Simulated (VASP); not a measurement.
# SbSe2 (P-3m1) in VASP: further runs

The runs below take SbSe2 through single point, relaxation of cell and atoms, with PBE.

All numbers are computed with VASP 6.6.1; they aren't measurements. Logs are shortened: lines on timing, memory, paths and dates and some standing lists are left out, and cuts for length are marked.

### Step 1. The cell of the first run

Symmetry: P-3m1, No. 164, trigonal system. The conventional cell has a = 3.892 Å, b = 3.892 Å, c = 6.591 Å, α = 90.00°, β = 90.00°, γ = 120.00°. Within 3.7 Å of Sb (site symmetry -3m) lie 6 Se at 2.80 Å. Se (site symmetry 3m) has 3 Sb at 2.80 Å within 3.7 Å.

### Step 2. Single point, PBE

File INCAR:

```
ALGO = Normal ; EDIFF = 1E-7
ENCUT = 520 ; GGA = PE
ISIF = 2 ; ISMEAR = 0
LASPH = T ; LCHARG = T
LELF = T ; LREAL = F
LVHAR = T ; LWAVE = F
NBANDS = 16 ; NELM = 60
PREC = Accurate ; SIGMA = 0.1
```

File KPOINTS:

```
k-points
0
Gamma
  12 12 8
```

File POSCAR:

```
SbSe2
1.0
    3.8916036337      0.0000000000      0.0000000000
   -1.9458018169      3.3702276082      0.0000000000
    0.0000000000      0.0000000000      6.5913933229
Sb Se
1 2
Direct
    0.0000000000      0.0000000000      0.0000000000
    0.6666666667      0.3333333333      0.7460105760
    0.3333333333      0.6666666667      0.2539894240
```

Potentials or basis: VASP PAW PBE potentials, release 64 (Sb, Se).

Started as:

```sh
$ cat potpaw_PBE.64/Sb/POTCAR potpaw_PBE.64/Se/POTCAR > POTCAR
$ mpirun -np 1 vasp_std > vasp.out
```

OUTCAR:

```text
EDIFF = 1E-7
   ENCUT = 520
   GGA = PE
   ISIF = 2
   ISMEAR = 0
   LASPH = T
   LREAL = F
   NELM = 60
   PREC = Accurate

 ion  position               nearest neighbor table
   1  0.000  0.000  0.000-   2 2.80   3 2.80   3 2.80   2 2.80   2 2.80   3 2.80
   2  0.667  0.333  0.746-   1 2.80   1 2.80   1 2.80
   3  0.333  0.667  0.254-   1 2.80   1 2.80   1 2.80

  LATTYP: Found a hexagonal cell.
 ALAT       =     3.8916036337
 C/A-ratio  =     1.6937473451

  Lattice vectors:

 A1 = (   3.8916036337,   0.0000000000,   0.0000000000)
 A2 = (  -1.9458018169,   3.3702276082,   0.0000000000)
 A3 = (   0.0000000000,   0.0000000000,   6.5913933229)

Analysis of symmetry for initial positions (statically):
=====================================================================
 Subroutine PRICEL returns:
 Original cell was already a primitive cell.

 Routine SETGRP: Setting up the symmetry group for a
 hexagonal supercell.

 Subroutine GETGRP returns: Found 12 space group operations
 (whereof 12 operations were pure point group operations)
 out of a pool of 24 trial point group operations.

The static configuration has the point symmetry D_3d.

Analysis of symmetry for dynamics (positions and initial velocities):
=====================================================================
 Subroutine PRICEL returns:
 Original cell was already a primitive cell.

 Routine SETGRP: Setting up the symmetry group for a
 hexagonal supercell.

 Subroutine GETGRP returns: Found 12 space group operations
 (whereof 12 operations were pure point group operations)
 out of a pool of 24 trial point group operations.

The dynamic configuration has the point symmetry D_3d.

 Subroutine INISYM returns: Found 12 space group operations
 (whereof 12 operations are pure point group operations),
 and found     1 'primitive' translations

----------------------------------------------------------------------------------------

                                     Primitive cell

  volume of cell :      86.4500

  direct lattice vectors                    reciprocal lattice vectors
     3.891603634  0.000000000  0.000000000     0.256963477  0.148357933  0.000000000
    -1.945801817  3.370227608  0.000000000     0.000000000  0.296715865  0.000000000
     0.000000000  0.000000000  6.591393323     0.000000000  0.000000000  0.151712992

  length of vectors
     3.891603634  3.891603634  6.591393323     0.296715865  0.296715865  0.151712992

  position of ions in fractional coordinates (direct lattice)
     0.000000000  0.000000000  0.000000000
     0.666666667  0.333333333  0.746010576
     0.333333333  0.666666667  0.253989424

  ion indices of the primitive-cell ions
   primitive index   ion index
                 1           1
                 2           2
                 3           3

----------------------------------------------------------------------------------------

 KPOINTS: k-points

Automatic generation of k-mesh.
 Grid dimensions read from file:
 generate k-points for:   12   12    8

 Generating k-lattice:

  Cartesian coordinates                     Fractional coordinates (reciprocal lattice)
     0.021413623  0.012363161  0.000000000     0.083333333 -0.000000000  0.000000000
     0.000000000  0.024726322  0.000000000     0.000000000  0.083333333  0.000000000
     0.000000000  0.000000000  0.018964124     0.000000000  0.000000000  0.125000000

  Length of vectors
     0.024726322  0.024726322  0.018964124

  Shift w.r.t. Gamma in fractional coordinates (k-lattice)
     0.000000000  0.000000000  0.000000000

 Subroutine IBZKPT returns following result:
 ===========================================

 Found    131 irreducible k-points:

 Following reciprocal coordinates:
            Coordinates               Weight
  0.000000  0.000000  0.000000      1.000000
  0.083333  0.000000  0.000000      6.000000
  0.166667  0.000000  0.000000      6.000000
  0.250000  0.000000  0.000000      6.000000
  0.333333  0.000000  0.000000      6.000000
  0.416667  0.000000  0.000000      6.000000
[... 16 lines left out ...]
  0.166667  0.000000  0.125000      6.000000
  0.000000  0.166667  0.125000      6.000000
 [... further k-points ...]
   k-points           NKPTS =    131   k-points in BZ     NKDIM =    131   number of bands    NBANDS=     16
   number of dos      NEDOS =    301   number of ions     NIONS =      3
   total plane-waves  NPLWV =  45000
   dimension x,y,z NGX =    30 NGY =   30 NGZ =   50
   dimension x,y,z NGXF=    60 NGYF=   60 NGZF=  100
   ions per type =               1   2
   NGX,Y,Z   is equivalent  to a cutoff of  12.82, 12.82, 12.61 a.u.
   NGXF,Y,Z  is equivalent  to a cutoff of  25.63, 25.63, 25.22 a.u.
 SYSTEM =  unknown system
   PREC   = accura    normal or accurate (medium, high low for compatibility)
   ISTART =      0    job   : 0-new  1-cont  2-samecut
   ICHARG =      2    charge: 1-file 2-atom 10-const
   ISPIN  =      1    spin polarized calculation?
   LNONCOLLINEAR =      F non collinear calculations
   LSORBIT =      F    spin-orbit coupling
   LASPH  =      T    aspherical Exc in radial PAW
   ENCUT  =  520.0 eV  38.22 Ry    6.18 a.u.   7.24  7.24 12.26*2*pi/ulx,y,z
   NELM   =     60;   NELMIN=  2; NELMDL= -5     # of ELM steps
   EDIFF  = 0.1E-06   stopping-criterion for ELM
   LREAL  =      F    real-space projection
   EDIFFG = 0.1E-05   stopping-criterion for IOM
   NSW    =      0    number of steps for IOM
   IBRION =     -1    ionic relax: 0-MD 1-quasi-New 2-CG
   NFREE  =      0    steps in history (QN), initial steepest desc. (CG)
   ISIF   =      2    stress and relaxation
   ISYM   =      2    0-nonsym 1-usesym 2-fastsym
   POTIM  = 0.5000    time-step for ionic-motion
   TEBEG  =    0.0;   TEEND  =   0.0 temperature during run
   PSTRESS=    0.0 pullay stress
   NELECT =      17.0000    total number of electrons
   NUPDOWN=      -1.0000    fix difference up-down
   EMIN   =  10.00;   EMAX   =-10.00  energy-range for DOS
   EFERMI =   0.00;   METHOD = LEGACY
   ISMEAR =     0;   SIGMA  =   0.10  broadening in eV -4-tet -1-fermi 0-gaus
   EFERMI_NEDOS =   21; number of points for ismear=-14 and -15
   IALGO  =     38    algorithm
   IMIX   =      4    mixing-type and parameters
     AMIX     =   0.40;   BMIX     =  1.00
     AMIX_MAG =   1.60;   BMIX_MAG =  1.00
  volume/ion in A,a.u.               =      28.82       194.46
  Fermi-wavevector in a.u.,A,eV,Ry     =   0.951998  1.799016 12.330967  0.906301
  Thomas-Fermi vector in A             =   2.080520
   LORBIT       =      0    0 simple, 1 ext, 2 COOP (PROOUT), +10 PAW based schemes
   GGA     = PE    functional components
   LHFCALC =     F    Hartree Fock is set to
   AEXX    =    0.0000 exact exchange contribution
   IVDW    =     0    specifies the selected vdW correction
   LEPSILON=     F    determine dielectric tensor
   LRPA    =     F    only Hartree local field effects (RPA)
 non-spin polarized calculation
 Gauss-broadening in eV      SIGMA  =   0.10
  energy-cutoff  :      520.00
  volume of cell :       86.45
 maximum number of plane-waves:      2352
 NGX is ok and might be reduce to    30
   NGX = 15   NGY = 15   NGZ = 25

 number of electron      17.0000000 magnetization

 Free energy of the ion-electron system (eV)
  ---------------------------------------------------
  ext. energy  EPLUGINS =         0.00000000
  ---------------------------------------------------
  free energy    TOTEN  =       -11.61073940 eV

  energy without entropy =      -11.60188357  energy(sigma->0) =      -11.60631149

 E-fermi :   3.7370     XC(G=0):  -8.9325

 val. band max:        3.7330702813   @ k =   0.2500   0.0833   0.5000
 cond. band min:       3.7505463926   @ k =   0.3333   0.2500   0.2500
 fundamental gap:      0.0174761113
 Fermi energy:         3.7369664327

 k-point     1 :       0.0000    0.0000    0.0000
  band No.  band energies     occupation
      1     -10.5488      2.00000
      2      -8.9429      2.00000
      3      -4.2376      2.00000
      4       2.2849      2.00000
      5       2.2849      2.00000
      6       2.3201      2.00000
[... 8 lines left out ...]
     15      11.3969      0.00000
     16      11.3969      0.00000

 k-point     2 :       0.0833    0.0000    0.0000
  band No.  band energies     occupation
      1     -10.4813      2.00000
      2      -8.9072      2.00000
      3      -4.2548      2.00000
      4       1.4418      2.00000
      5       2.0336      2.00000
      6       2.0508      2.00000
[... 8 lines left out ...]
     15      11.5085      0.00000
     16      11.5815      0.00000

 k-point     3 :       0.1667    0.0000    0.0000
  band No.  band energies     occupation
      1     -10.2830      2.00000
      2      -8.8093      2.00000
      3      -4.3339      2.00000
      4       0.4181      2.00000
      5       1.3691      2.00000
      6       1.5905      2.00000
[... 8 lines left out ...]
     15      11.8128      0.00000
     16      11.8742      0.00000

 k-point     4 :       0.2500    0.0000    0.0000
  band No.  band energies     occupation
      1      -9.9687      2.00000
      2      -8.6787      2.00000
      3      -4.5391      2.00000
      4      -0.3921      2.00000
      5       0.6861      2.00000
      6       1.1624      2.00000
[... 8 lines left out ...]
     15      11.9633      0.00000
     16      12.3630      0.00000
[... 324 lines left out ...]
 k-point    22 :       0.0000    0.0833    0.1250
  band No.  band energies     occupation
      1     -10.4672      2.00000
      2      -8.9395      2.00000
      3      -4.1999      2.00000
      4       1.3940      2.00000
      5       2.0611      2.00000
      6       2.1365      2.00000
[... 8 lines left out ...]
     15      11.4003      0.00000
     16      11.5402      0.00000

 k-point    23 :       0.1667    0.0000    0.1250
  band No.  band energies     occupation
      1     -10.2688      2.00000
      2      -8.8405      2.00000
      3      -4.2840      2.00000
      4       0.3979      2.00000
      5       1.2589      2.00000
      6       1.5810      2.00000
[... 8 lines left out ...]
     15      11.4957      0.00000
     16      11.9319      0.00000

 k-point    24 :       0.0000    0.1667    0.1250
  band No.  band energies     occupation
      1     -10.2695      2.00000
      2      -8.8382      2.00000
      3      -4.3002      2.00000
      4       0.4948      2.00000
      5       1.4845      2.00000
      6       1.6192      2.00000
[... 8 lines left out ...]
     15      11.5974      0.00000
     16      11.6806      0.00000

 [... further k-points ...]

------------------------ aborting loop because EDIFF is reached ----------------------------------------

  FORCE on cell =-STRESS in cart. coord.  units (eV):
  Direction    XX          YY          ZZ          XY          YZ          ZX
  --------------------------------------------------------------------------------------
  -------------------------------------------------------------------------------------
  Total       -0.0122503     -0.0122503      0.0101227      0.0000000      0.0000000      0.0000000
  in kB       -0.2270341     -0.2270341      0.1876047      0.0000000      0.0000000      0.0000000
  external PRESSURE =      -0.0888212 kB  Pullay stress =       0.0000000 kB

 VOLUME and BASIS-vectors are now :
 -----------------------------------------------------------------------------
  energy-cutoff  :      520.00
  volume of cell :       86.45
      direct lattice vectors                 reciprocal lattice vectors
     3.891603634  0.000000000  0.000000000     0.256963477  0.148357933  0.000000000
    -1.945801817  3.370227608  0.000000000     0.000000000  0.296715865  0.000000000
     0.000000000  0.000000000  6.591393323     0.000000000  0.000000000  0.151712992

 POSITION                                       TOTAL-FORCE (eV/Angst)
 -----------------------------------------------------------------------------------
      0.00000      0.00000      0.00000        -0.000000      0.000000      0.000000
      1.94580      1.12341      4.91725         0.000000     -0.000000     -0.000440
     -0.00000      2.24682      1.67414        -0.000000      0.000000      0.000440
 -----------------------------------------------------------------------------------
    total drift:                               -0.000000      0.000000     -0.000000

  FREE ENERGIE OF THE ION-ELECTRON SYSTEM (eV)
  ---------------------------------------------------
  free  energy   TOTEN  =       -11.6107393993 eV

  energy  without entropy=      -11.6018835733  energy(sigma->0) =      -11.60631149
```

Run time: 1.7 min. Hardware: 1 thread of AMD EPYC 9R45 (Zen 5), shared host; peak memory 0.29 GiB.

Results:

```
Free energy            : -11.6107 eV
Pressure               : 0.0 GPa
Band gap on the k mesh : zero (an odd number of electrons rules out a gap without spin polarisation)
```

Levels at points of the mesh, in eV from the Fermi level:
| k point | band 7 | band 8 | band 9 | band 10 | band 11 | band 12 |
| --- | --- | --- | --- | --- | --- | --- |
| (0.00, 0.00, 0.00) | -0.91 | -0.91 | -0.77 | 1.71 | 2.57 | 2.57 |
| (0.50, 0.00, 0.00) | -2.06 | -1.01 | -0.41 | 2.16 | 3.30 | 4.41 |
| (0.00, 0.00, 0.50) | -0.80 | -0.80 | 0.57 | 1.35 | 2.40 | 2.40 |
| (0.50, 0.00, 0.50) | -1.59 | -1.28 | -0.98 | 2.76 | 2.98 | 3.79 |

Caveat: spin-orbit coupling is left out, which moves the levels of the heavy elements; this functional lacks dispersion, which binds layers or chains, so the pressure and a relaxed spacing across them are unreliable; an odd number of electrons without spin polarisation forces a metal; a magnetic or distorted state may lie lower.

### Step 3. Relaxation of cell and atoms, PBE

This run uses another cell than the first one, of 28.30 Å³/atom.

File INCAR:

```
ALGO = Normal
EDIFF = 1E-7
EDIFFG = -0.01
ENCUT = 600
GGA = PE
IBRION = 2
ISIF = 3
ISMEAR = 0
LASPH = True
LCHARG = False
LREAL = False
LWAVE = False
NELM = 100
NSW = 80
PREC = Accurate
SIGMA = 0.1
```

KPOINTS is that of step 2.

File POSCAR:

```
SbSe2
1.0
    3.8830175967      0.0000000000      0.0000000000
   -1.9415087984      3.3627918821      0.0000000000
    0.0000000000      0.0000000000      6.5008675400
Sb Se
1 2
Direct
    0.0000000000      0.0000000000      0.0000000000
    0.6666666667      0.3333333333      0.7418504328
    0.3333333333      0.6666666667      0.2581495672
```

Potentials or basis: VASP PAW PBE potentials, release 64 (Sb, Se).

Started as:

```sh
$ cat potpaw_PBE.64/Sb/POTCAR potpaw_PBE.64/Se/POTCAR > POTCAR
$ mpirun -np 1 vasp_std > vasp.out
```

Wall time 9.5 min (1 thread of AMD EPYC 9R45 (Zen 5), shared host); peak memory 0.35 GiB.

The run converged. Its results:

```yaml
Free_energy: -11.6108 eV
Relaxed_volume: 28.78 Å³/atom
Relaxed_cell: a = 3.889 Å, b = 3.889 Å, c = 6.591 Å, α = 90.00°, β = 90.00°, γ = 120.00°
Space_group_after_relaxing_to_0.1_Å: P-3m1 (No. 164)
Energy_gained_by_relaxing: 0.3 meV/atom
Ionic_steps: 15
Pressure_after_relaxing: 0.0 GPa
Band_gap_on_the_k_mesh: zero (an odd number of electrons rules out a gap without spin polarisation)
```

Forces in eV/Å, atoms in the order of the input:
```
Sb   0.000  0.000  0.000
Se   0.000  0.000  0.002
Se   0.000  0.000 -0.002
```

Step by step:
| step | energy change (eV) | largest force (eV/Å) | pressure (GPa) | volume (Å³) |
| --- | --- | --- | --- | --- |
| 1 | 0.0000 | 0.0053 | 0.21 | 84.89 |
| 2 | -0.0002 | 0.0405 | -0.08 | 85.34 |
| 3 | -0.0002 | 0.0320 | -0.01 | 85.23 |
| 4 | -0.0003 | 0.0222 | 0.00 | 85.28 |
| 5 | -0.0004 | 0.0169 | 0.01 | 85.31 |
| 6 | -0.0004 | 0.0066 | 0.02 | 85.37 |
| 7 | -0.0004 | 0.0068 | 0.01 | 85.46 |
| 8 | -0.0006 | 0.0077 | -0.03 | 85.73 |
| 9 | -0.0008 | 0.0092 | -0.09 | 86.27 |
| 10 | -0.0009 | 0.0008 | -0.03 | 86.24 |
| 11 | -0.0009 | 0.0052 | 0.02 | 86.22 |
| 12 | -0.0009 | 0.0175 | 0.11 | 86.19 |
| 13 | -0.0009 | 0.0083 | 0.04 | 86.21 |
| 14 | -0.0009 | 0.0040 | 0.04 | 86.26 |
| 15 | -0.0009 | 0.0021 | 0.03 | 86.33 |

Final structure:
```yaml
crystal:
  lattice:
    - [3.88900, 0.00000, 0.00000]
    - [-1.94450, 3.36797, 0.00000]
    - [0.00000, 0.00000, 6.59073]
  atoms:
    - { symbol: Sb, position: [0.00000, 0.00000, 0.00000] }
    - { symbol: Se, position: [0.66667, 0.33333, 0.74579] }
    - { symbol: Se, position: [0.33333, 0.66667, 0.25421] }
```

Levels at points of the mesh, in eV from the Fermi level:
```
           k point  band 6  band 7  band 8  band 9  band 10  band 11  band 12
(0.00, 0.00, 0.00)   -1.42   -0.91   -0.91   -0.77     1.72     2.58     2.58
(0.50, 0.00, 0.00)   -3.20   -2.07   -1.01   -0.41     2.16     3.30     4.41
(0.00, 0.00, 0.50)   -1.50   -0.80   -0.80    0.58     1.36     2.40     2.40
(0.50, 0.00, 0.50)   -3.10   -1.59   -1.28   -0.98     2.76     2.98     3.79
```

Caveat: spin-orbit coupling is left out, which moves the levels of the heavy elements; this functional lacks dispersion, which binds layers or chains, so the pressure and a relaxed spacing across them are unreliable; an odd number of electrons without spin polarisation forces a metal; a magnetic or distorted state may lie lower.
